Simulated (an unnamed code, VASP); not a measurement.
**BN: VASP beside the unnamed code**

```
B N
1.0
     0.00000    1.83650    1.83650
     1.83650    0.00000    1.83650
     1.83650    1.83650    0.00000
B N
1 1
Direct
  0.00000 0.00000 0.00000
  0.75000 0.75000 0.75000
```

Alike in both runs: task single point; functional LDA; k mesh 12 × 12 × 12; occupations gaussian, width 0.05 eV; no spin polarisation.

```csv
,VASP,unnamed code
version,VASP 6.6.1,unnamed code
potentials or method,"VASP PAW LDA potentials, release 64 (B, N)","scalar-relativistic, plane waves, PAW"
plane-wave cutoff (eV),600,520
valence electrons in the cell,8,8
```

|  | VASP | unnamed code | unnamed code less VASP |
| --- | --- | --- | --- |
| gap on the k mesh at the Fermi level (eV) | 4.29 | 4.30 | +0.010 |
| least direct gap on the mesh (eV) | 8.46 | 8.47 | +0.006 |
| pressure (GPa) | -26.2 | -26.9 | -0.63 |

The unnamed code warns that its potentials were made for another functional, while VASP's fit it. LDA's correlation is that of Perdew and Zunger in VASP and of Perdew and Wang (1992) in the unnamed code.

Run times:

- unnamed code: 2.3 s of wall time on 1 thread of an Arm Neoverse N1, started by `dft run input.yaml --threads 1 --pin off --max-ram 2048MiB --backend cpu --events-out ev --progress --plain --runs-dir out`.

Each run was timed once on a host shared with other jobs, which can slow it. A run may also have computed things that aren't shown. The unnamed code was a development build. These times show the scale of the cost.
